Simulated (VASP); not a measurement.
# GaN (P1) in VASP: single point with PBE

Aim: the single point of GaN with PBE.

All numbers are computed with VASP 6.6.1; they aren't measurements. Logs are shortened: lines on timing, memory, paths and dates and some standing lists are left out, and cuts for length are marked.

### Step 1. The cell of the first run

The typed cell holds 24 atoms: a = 5.399 Å, b = 5.399 Å, c = 8.098 Å, α = 90.00°, β = 90.00°, γ = 90.00°.

### Step 2. Single point, PBE

Input file INCAR:

```
SYSTEM = GaN
PREC = Accurate
ENCUT = 520
EDIFF = 1E-6
ISMEAR = -1
SIGMA = 0.086
LREAL = Auto
LASPH = .TRUE.
NELM = 80
ALGO = Normal
ISIF = 2
LWAVE = .FALSE.
LCHARG = .FALSE.
GGA = PE
NBANDS = 126
```

Input file KPOINTS:

```
regular mesh
0
G
  2 2 2
  0 0 0
```

Input file POSCAR:

```
GaN
1.0
    5.3988500000      0.0000000000      0.0000000000
    0.0000000000      5.3988500000      0.0000000000
    0.0000000000      0.0000000000      8.0982740000
Ga N
12 12
Direct
   -0.0018370579     -0.0021552738      0.0009042668
    0.0166578068     -0.0049773563      0.3323010558
   -0.0145395779      0.0037526510      0.6727151983
    0.0083158450      0.5002854312     -0.0114936837
   -0.0011702492      0.5096289025      0.3345695638
   -0.0016622058      0.5019850524      0.6622740846
    0.4982461080     -0.0053844800      0.0079786137
    0.4968291395     -0.0037830279      0.3312570061
    0.5034937070     -0.0015471813      0.6655703425
    0.5048745566      0.5031538198     -0.0052175315
    0.5014203025      0.5099652704      0.3288667437
    0.4915298628      0.4916724858      0.6697070265
    0.2398495976      0.2462111376      0.1581795084
    0.2525958306      0.2512744381      0.5068288625
    0.2488454023      0.2734750919      0.8368132518
    0.2580479176      0.7294981339      0.1649069913
    0.2450264408      0.7394178390      0.4972307679
    0.2505140910      0.7274254702      0.8331554353
    0.7267240246      0.2470652083      0.1666518075
    0.7873072969      0.2583831742      0.4863590686
    0.7574370468      0.2640190040      0.8486324370
    0.7580173555      0.7615368088      0.1630541273
    0.7546581216      0.7480041120      0.5103859168
    0.7377717477      0.7416292359      0.8361410098
```

Potentials or basis: VASP PAW PBE potentials, release 64 (Ga_d, N).

Launch:

```bash
$ cat potpaw_PBE.64/Ga_d/POTCAR potpaw_PBE.64/N/POTCAR > POTCAR
$ mpirun -np 1 vasp_std > vasp.out
```

OUTCAR:

```text
SYSTEM = GaN
   PREC = Accurate
   ENCUT = 520
   EDIFF = 1E-6
   ISMEAR = -1
   LREAL = Auto
   LASPH = .TRUE.
   NELM = 80
   ISIF = 2
   GGA = PE

 ion  position               nearest neighbor table
   1  0.998  0.998  0.001-  22 2.24  13 2.26  21 2.30   3 2.66   2 2.69   4 2.69   7 2.70   7 2.70
                             4 2.72
   2  0.017  0.995  0.332-  20 2.26  17 2.28  13 2.30  22 2.33   8 2.59   5 2.62   1 2.69   3 2.76
                             5 2.78   8 2.81
   3  0.985  0.004  0.673-  23 2.28  20 2.30  21 2.35   9 2.60   1 2.66   6 2.69   6 2.71   2 2.76
                             9 2.80
   4  0.008  0.500  0.989-  15 2.17  21 2.18  18 2.19  13 2.31  24 2.31  16 2.32   6 2.64  10 2.68
                             1 2.69   1 2.72  10 2.72   5 2.80
   5  0.999  0.510  0.335-  20 2.16  17 2.25  16 2.29  23 2.33  22 2.34   2 2.62   6 2.65  11 2.69
                            11 2.71   2 2.78   4 2.80
   6  0.998  0.502  0.662-  23 2.24  20 2.25  17 2.28  18 2.29  14 2.30  15 2.31   4 2.64   5 2.65
                            12 2.66   3 2.69   3 2.71  12 2.74
   7  0.498  0.995  0.008-  19 2.24  22 2.26  13 2.30  16 2.31  24 2.34   8 2.62  10 2.66   1 2.70
                             1 2.70  10 2.75   9 2.77
   8  0.497  0.996  0.331-  19 2.27  22 2.33   2 2.59   7 2.62  11 2.63   9 2.71  11 2.77   2 2.81

   9  0.503  0.998  0.666-  23 2.29  14 2.31  24 2.33   3 2.60  12 2.66   8 2.71  12 2.74   7 2.77
                             3 2.80
  10  0.505  0.503  0.995-  24 2.21  21 2.22  18 2.25  15 2.25  16 2.27  19 2.30  12 2.63   7 2.66
                             4 2.68  11 2.71   4 2.72   7 2.75
  11  0.501  0.510  0.329-  16 2.21  19 2.28  17 2.30   8 2.63   5 2.69  10 2.71   5 2.71  12 2.76
                             8 2.77
  12  0.492  0.492  0.670-  15 2.22  18 2.25  14 2.26  24 2.32  17 2.35  10 2.63   9 2.66   6 2.66
                             9 2.74   6 2.74  11 2.76
  13  0.240  0.246  0.158-   1 2.26   7 2.30   2 2.30   4 2.31
  14  0.253  0.251  0.507-  12 2.26   6 2.30   9 2.31
  15  0.249  0.273  0.837-   4 2.17  12 2.22  10 2.25   6 2.31
  16  0.258  0.729  0.165-  11 2.21  10 2.27   5 2.29   7 2.31   4 2.32
  17  0.245  0.739  0.497-   5 2.25   6 2.28   2 2.28  11 2.30  12 2.35
  18  0.251  0.727  0.833-   4 2.19  10 2.25  12 2.25   6 2.29
  19  0.727  0.247  0.167-   7 2.24   8 2.27  11 2.28  10 2.30
  20  0.787  0.258  0.486-   5 2.16   6 2.25   2 2.26   3 2.30
  21  0.757  0.264  0.849-   4 2.18  10 2.22   1 2.30   3 2.35
  22  0.758  0.762  0.163-   1 2.24   7 2.26   2 2.33   8 2.33   5 2.34
  23  0.755  0.748  0.510-   6 2.24   3 2.28   9 2.29   5 2.33
  24  0.738  0.742  0.836-  10 2.21   4 2.31  12 2.32   9 2.33   7 2.34

  LATTYP: Found a simple tetragonal cell.
 ALAT       =     5.3988500000
 C/A-ratio  =     1.4999998148

  Lattice vectors:

 A1 = (   5.3988500000,   0.0000000000,   0.0000000000)
 A2 = (   0.0000000000,   5.3988500000,   0.0000000000)
 A3 = (   0.0000000000,   0.0000000000,   8.0982740000)

Analysis of symmetry for initial positions (statically):
=====================================================================
 Subroutine PRICEL returns:
 Original cell was already a primitive cell.

 Routine SETGRP: Setting up the symmetry group for a
 simple tetragonal supercell.

 Subroutine GETGRP returns: Found  1 space group operations
 (whereof  1 operations were pure point group operations)
 out of a pool of 16 trial point group operations.

The static configuration has the point symmetry C_1 .

Analysis of symmetry for dynamics (positions and initial velocities):
=====================================================================
 Subroutine PRICEL returns:
 Original cell was already a primitive cell.

 Routine SETGRP: Setting up the symmetry group for a
 simple tetragonal supercell.

 Subroutine GETGRP returns: Found  1 space group operations
 (whereof  1 operations were pure point group operations)
 out of a pool of 16 trial point group operations.

The dynamic configuration has the point symmetry C_1 .

 Subroutine INISYM returns: Found  1 space group operations
 (whereof  1 operations are pure point group operations),
 and found     1 'primitive' translations

----------------------------------------------------------------------------------------

                                     Primitive cell

  volume of cell :     236.0451

  direct lattice vectors                    reciprocal lattice vectors
     5.398850000  0.000000000  0.000000000     0.185224631  0.000000000  0.000000000
     0.000000000  5.398850000  0.000000000     0.000000000  0.185224631  0.000000000
     0.000000000  0.000000000  8.098274000     0.000000000  0.000000000  0.123483103

  length of vectors
     5.398850000  5.398850000  8.098274000     0.185224631  0.185224631  0.123483103
[... 65 lines left out ...]
     0.092612316  0.000000000  0.000000000     0.500000000  0.000000000  0.000000000
     0.000000000  0.092612316  0.000000000     0.000000000  0.500000000  0.000000000
     0.000000000  0.000000000  0.061741551     0.000000000  0.000000000  0.500000000

  Length of vectors
     0.092612316  0.092612316  0.061741551

  Shift w.r.t. Gamma in fractional coordinates (k-lattice)
     0.000000000  0.000000000  0.000000000

 Subroutine IBZKPT returns following result:
 ===========================================

 Found      8 irreducible k-points:

 Following reciprocal coordinates:
            Coordinates               Weight
  0.000000  0.000000  0.000000      1.000000
  0.500000  0.000000  0.000000      1.000000
  0.000000  0.500000  0.000000      1.000000
  0.500000  0.500000  0.000000      1.000000
  0.000000  0.000000  0.500000      1.000000
  0.500000  0.000000  0.500000      1.000000
  0.000000  0.500000  0.500000      1.000000
  0.500000  0.500000  0.500000      1.000000
   k-points           NKPTS =      8   k-points in BZ     NKDIM =      8   number of bands    NBANDS=    126
   number of dos      NEDOS =    301   number of ions     NIONS =     24
   total plane-waves  NPLWV =  96000
   dimension x,y,z NGX =    40 NGY =   40 NGZ =   60
   dimension x,y,z NGXF=    80 NGYF=   80 NGZF=  120
   ions per type =              12  12
   NGX,Y,Z   is equivalent  to a cutoff of  12.32, 12.32, 12.32 a.u.
   NGXF,Y,Z  is equivalent  to a cutoff of  24.63, 24.63, 24.63 a.u.
 SYSTEM =  GaN
   PREC   = accura    normal or accurate (medium, high low for compatibility)
   ISTART =      0    job   : 0-new  1-cont  2-samecut
   ICHARG =      2    charge: 1-file 2-atom 10-const
   ISPIN  =      1    spin polarized calculation?
   LNONCOLLINEAR =      F non collinear calculations
   LSORBIT =      F    spin-orbit coupling
   LASPH  =      T    aspherical Exc in radial PAW
   ENCUT  =  520.0 eV  38.22 Ry    6.18 a.u.  10.04 10.04 15.06*2*pi/ulx,y,z
   NELM   =     80;   NELMIN=  2; NELMDL= -5     # of ELM steps
   EDIFF  = 0.1E-05   stopping-criterion for ELM
   LREAL  =      T    real-space projection
   EDIFFG = 0.1E-04   stopping-criterion for IOM
   NSW    =      0    number of steps for IOM
   IBRION =     -1    ionic relax: 0-MD 1-quasi-New 2-CG
   NFREE  =      0    steps in history (QN), initial steepest desc. (CG)
   ISIF   =      2    stress and relaxation
   ISYM   =      2    0-nonsym 1-usesym 2-fastsym
   POTIM  = 0.5000    time-step for ionic-motion
   TEBEG  =    0.0;   TEEND  =   0.0 temperature during run
   PSTRESS=    0.0 pullay stress
   NELECT =     216.0000    total number of electrons
   NUPDOWN=      -1.0000    fix difference up-down
   EMIN   =  10.00;   EMAX   =-10.00  energy-range for DOS
   EFERMI =   0.00;   METHOD = LEGACY
   ISMEAR =    -1;   SIGMA  =   0.09  broadening in eV -4-tet -1-fermi 0-gaus
   EFERMI_NEDOS =   21; number of points for ismear=-14 and -15
   IALGO  =     38    algorithm
   IMIX   =      4    mixing-type and parameters
     AMIX     =   0.40;   BMIX     =  1.00
     AMIX_MAG =   1.60;   BMIX_MAG =  1.00
  volume/ion in A,a.u.               =       9.84        66.37
  Fermi-wavevector in a.u.,A,eV,Ry     =   1.589380  3.003493 34.370070  2.526129
  Thomas-Fermi vector in A             =   2.688238
   LORBIT       =      0    0 simple, 1 ext, 2 COOP (PROOUT), +10 PAW based schemes
   GGA     = PE    functional components
   LHFCALC =     F    Hartree Fock is set to
   AEXX    =    0.0000 exact exchange contribution
   IVDW    =     0    specifies the selected vdW correction
   LEPSILON=     F    determine dielectric tensor
   LRPA    =     F    only Hartree local field effects (RPA)
 non-spin polarized calculation
  energy-cutoff  :      520.00
  volume of cell :      236.05
 maximum number of plane-waves:      6380
   NGX = 21   NGY = 21   NGZ = 31

 number of electron     216.0000019 magnetization

 Free energy of the ion-electron system (eV)
  ---------------------------------------------------
  ext. energy  EPLUGINS =         0.00000000
  ---------------------------------------------------
  free energy    TOTEN  =      -107.71367237 eV

  energy without entropy =     -107.41292995  energy(sigma->0) =     -107.56330116

 E-fermi :   8.4306     XC(G=0): -12.9911

 val. band max:        8.4305668459   @ k =   0.5000   0.0000   0.0000
 cond. band min:       8.4336521627   @ k =   0.0000   0.5000   0.0000
 fundamental gap:      0.0030853168
 Fermi energy:         8.4306413661

 k-point     1 :       0.0000    0.0000    0.0000
  band No.  band energies     occupation
      1      -9.3251      2.00000
      2      -7.8487      2.00000
      3      -7.8145      2.00000
      4      -7.7550      2.00000
      5      -7.7247      2.00000
      6      -7.6949      2.00000
[... 973 lines left out ...]
    119      11.9902      0.00000
    120      12.0942      0.00000
 [bands above 120 left out]

------------------------ aborting loop because EDIFF is reached ----------------------------------------

  FORCE on cell =-STRESS in cart. coord.  units (eV):
  Direction    XX          YY          ZZ          XY          YZ          ZX
  --------------------------------------------------------------------------------------
  -------------------------------------------------------------------------------------
  Total       10.7487624      8.3731653     21.4167380      0.1037830     -0.0808340      0.0505181
  in kB       72.9581907     56.8336117    145.3680337      0.7044364     -0.5486677      0.3428964
  external PRESSURE =      91.7199454 kB  Pullay stress =       0.0000000 kB

 VOLUME and BASIS-vectors are now :
 -----------------------------------------------------------------------------
  energy-cutoff  :      520.00
  volume of cell :      236.05
      direct lattice vectors                 reciprocal lattice vectors
     5.398850000  0.000000000  0.000000000     0.185224631  0.000000000  0.000000000
     0.000000000  5.398850000  0.000000000     0.000000000  0.185224631  0.000000000
     0.000000000  0.000000000  8.098274000     0.000000000  0.000000000  0.123483103

 POSITION                                       TOTAL-FORCE (eV/Angst)
 -----------------------------------------------------------------------------------
      5.38893      5.38721      0.00732        -0.133034      0.239933      0.238955
      0.08993      5.37198      2.69107        -0.540113      0.600955      0.220011
      5.32035      0.02026      5.44783         0.392927      0.021107     -0.316193
      0.04490      2.70097      8.00520         0.112971     -0.130811      0.356939
      5.39253      2.75141      2.70944         0.037046     -0.333253     -0.418191
      5.38988      2.71014      5.36328        -0.173662      0.050485     -0.184928
[... 16 lines left out ...]
      4.07429      4.03836      4.13324        -0.876574      0.507569      0.765863
      3.98312      4.00395      6.77130        -0.482939      0.750745     -0.012359
 -----------------------------------------------------------------------------------
    total drift:                                0.001183     -0.001340     -0.001523

  FREE ENERGIE OF THE ION-ELECTRON SYSTEM (eV)
  ---------------------------------------------------
  free  energy   TOTEN  =      -107.7136723693 eV

  energy  without entropy=     -107.4129299524  energy(sigma->0) =     -107.56330116
```

It used 1400 s of CPU time on 1 thread of AMD EPYC 7R13 Processor (Zen 3) (shared host).

Results:

```yaml
Free_energy: -107.7137 eV
Pressure: 9.2 GPa
Largest_force: 2.304 eV/Å
Band_gap_on_the_k_mesh: zero (bands 108 and 109 overlap by 0.13 eV)
```

Forces in eV/Å, atoms in the order of the input:
```
Ga  -0.133  0.240  0.239
Ga  -0.540  0.601  0.220
Ga   0.393  0.021 -0.316
Ga   0.113 -0.131  0.357
Ga   0.037 -0.333 -0.418
Ga  -0.174  0.050 -0.185
Ga   0.119  0.366 -0.183
Ga   0.681  0.623  0.130
Ga  -0.645 -0.465 -0.004
Ga   0.219 -0.340  0.292
Ga  -0.115 -0.457 -0.010
Ga  -0.053  0.189 -0.270
N   -1.678 -1.451  0.189
N    2.024 -0.695  0.854
N    0.593 -0.742 -0.425
N    1.078 -0.390  0.130
N   -0.318  0.185 -1.209
N   -0.896  1.335 -0.301
N   -1.622  0.561  0.402
N    0.508 -0.062 -0.408
N    0.514 -0.657 -0.264
N    1.253  0.291  0.427
N   -0.877  0.508  0.766
N   -0.483  0.751 -0.012
```

Levels at points of the mesh, in eV from the Fermi level:
| k point | band 104 | band 105 | band 106 | band 107 | band 108 | band 109 | band 110 | band 111 | band 112 | band 113 |
| --- | --- | --- | --- | --- | --- | --- | --- | --- | --- | --- |
| (0.00, 0.00, 0.00) | -0.49 | -0.43 | -0.33 | -0.25 | -0.12 | -0.02 | 0.02 | 0.10 | 0.25 | 0.29 |
| (0.50, 0.00, 0.00) | -0.30 | -0.26 | -0.13 | 0.00 | 0.07 | 0.38 | 0.44 | 0.62 | 0.76 | 1.15 |
| (0.00, 0.50, 0.00) | -0.35 | -0.25 | -0.17 | -0.06 | 0.00 | 0.38 | 0.49 | 0.62 | 1.09 | 1.18 |
| (0.50, 0.50, 0.00) | -2.43 | -0.61 | -0.46 | -0.40 | -0.33 | 2.04 | 2.18 | 2.20 | 2.44 | 2.59 |
| (0.00, 0.00, 0.50) | -0.61 | -0.29 | -0.14 | -0.06 | -0.02 | 0.06 | 0.07 | 0.20 | 0.37 | 0.51 |
| (0.50, 0.00, 0.50) | -1.04 | -0.71 | -0.66 | -0.64 | -0.48 | -0.06 | 0.09 | 1.27 | 1.41 | 1.52 |
| (0.00, 0.50, 0.50) | -0.90 | -0.74 | -0.71 | -0.60 | -0.31 | 0.00 | 0.09 | 1.12 | 1.20 | 1.62 |
| (0.50, 0.50, 0.50) | -2.03 | -1.97 | -1.92 | -1.84 | -1.69 | 1.23 | 1.46 | 1.63 | 1.95 | 2.83 |

Caveat: the k points lie up to 0.58 Å⁻¹ apart; the atoms stand as in a frame of molecular dynamics; semilocal functionals underestimate gaps, so a narrow gap can read as zero; forces of over 1 eV/Å act on the atoms, so gaps and moduli don't describe the material at rest.
